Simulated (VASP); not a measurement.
Os: single point with LDA

The system is Os.

```
Os
1.0
     0.00000    1.88719    1.88719
     1.88719    0.00000    1.88719
     1.88719    1.88719    0.00000
Os
1
Direct
  0.00000 0.00000 0.00000
```

This isn't the form of Os at room conditions, which is hcp.

```yaml
Program: VASP 6.6.1
Task: single point
Functional: LDA
Potentials_or_basis: VASP PAW LDA potentials, release 64 (Os)
Cutoff: 600 eV
k_mesh: 9 × 9 × 9
Occupations: fermi-dirac, width 0.05 eV
Spin: no spin polarisation
Dipole_correction: no
Further_INCAR_settings: ALGO = Normal; EDIFF = 1e-06; NBANDS = 10
```

The pressure is 11.6 GPa and the band gap on the k mesh is zero (bands 4 and 5 overlap by 3.83 eV).

Levels at points of the mesh, in eV from the Fermi level:
| k point | band 1 | band 2 | band 3 | band 4 | band 5 | band 6 | band 7 | band 8 |
| --- | --- | --- | --- | --- | --- | --- | --- | --- |
| (0.00, 0.00, 0.00) | -11.28 | -3.38 | -3.38 | -3.38 | -0.11 | -0.11 | 14.11 | 20.14 |

Wall time 9.6 s on 1 thread of Intel Xeon 8259CL, with other jobs on the host, peak memory 0.13 GiB.

Caveat: the cell stands under pressure; spin-orbit coupling is left out, which moves the levels of the heavy elements.
